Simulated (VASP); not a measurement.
A run of VASP 6.6.1 is set up as follows.

File INCAR:

```
SYSTEM = SnTe
PREC = Accurate
ENCUT = 500
EDIFF = 1E-6
ISMEAR = 0
SIGMA = 0.01
LREAL = .FALSE.
LASPH = .TRUE.
NELM = 120
ALGO = Normal
ISIF = 2
LWAVE = .FALSE.
LCHARG = .TRUE.
LELF = .TRUE.
LVHAR = .TRUE.
NBANDS = 17
GGA_COMPAT = .FALSE.
```

KPOINTS

```
regular mesh
0
G
  6 6 6
  0 0 0
```

The input POSCAR:

```
SnTe
1.0
    0.0000000000      3.2126470615      3.2126470615
    3.2126470615      0.0000000000      3.2126470615
    3.2126470615      3.2126470615      0.0000000000
Sn Te
1 1
Direct
    0.0000000000      0.0000000000      0.0000000000
    0.5000000000      0.5000000000      0.5000000000
```

Potentials or basis: VASP PAW LDA potentials, release 64 (Sn_d, Te).

Command:

```console
$ cat potpaw_LDA.64/Sn_d/POTCAR potpaw_LDA.64/Te/POTCAR > POTCAR
$ mpirun -np 1 vasp_std > vasp.out
```

Question: Estimate the band gap on the k mesh.

Answer: 0.04 eV.

Question: Predict the pressure.

Answer: -3.6 GPa.

Caveat: the cell stands under tension; semilocal functionals underestimate gaps, and a narrow one can read as zero; spin-orbit coupling is left out, which moves the levels of the heavy elements. A k mesh can miss the band edges.

The LDA single point behind this (2 atoms in its input) took 17 s of wall time on one MPI rank of AMD EPYC 7R13 (Zen 3). The host was shared, so the time is rough.
